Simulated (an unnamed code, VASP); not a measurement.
# In2O3: VASP beside the unnamed code

```
In O
1.0
     0.00000    3.54622    3.81607
     3.41630    0.00000    3.81607
     3.41630    3.54622    0.00000
In O
2 3
Direct
  0.43587 0.06413 0.43587
  0.06413 0.43587 0.06413
  0.73449 0.26551 0.73449
  0.26551 0.73449 0.26551
  0.50000 0.50000 0.50000
```

Alike in both runs: task single point; functional PBE; k mesh 4 × 4 × 4; occupations gaussian, width 0.1 eV; collinear spin.

|  | VASP | unnamed code |
| --- | --- | --- |
| version | VASP 6.6.1 | unnamed code |
| potentials or method | VASP PAW PBE potentials, release 64 (In_d, O) | scalar-relativistic, plane waves, PAW |
| plane-wave cutoff (eV) | 520 | 420 |
| valence electrons in the cell | 44 | 44 |

```tsv
	VASP	unnamed code	unnamed code less VASP
gap on the k mesh at the Fermi level (eV)	none	none	-
pressure (GPa)	-0.9	-0.9	+0.08
traceless stress, the component that is largest in VASP (GPa)	11.62	11.58	-0.040
rms of the force components (eV/Å)	1.021	1.015	-0.0058
net moment per atom (μB)	0.20	0.20	0.000
size of the moment on the site where the two differ most (μB)	0.43	0.41	-0.027
```

Site moments also hang on the region over which each program counts them. Atom by atom the forces differ by 0.007 eV/Å (rms over components). A gap of «none» marks a metal or a gap that the smearing closes.

The k mesh is coarse, so the values compare programs but aren't converged.

Run times:

- unnamed code: 9.6 s of wall time on 1 thread of an Intel Xeon 6975P-C (Granite Rapids), started by `dft run input.yaml --threads 1 --pin off --max-ram 2560MiB --backend cpu --events-out ev --progress --plain --runs-dir out`.

Each run was timed once on a host shared with other jobs, which can slow it. A run may also have computed things that aren't shown. The unnamed code was a development build.
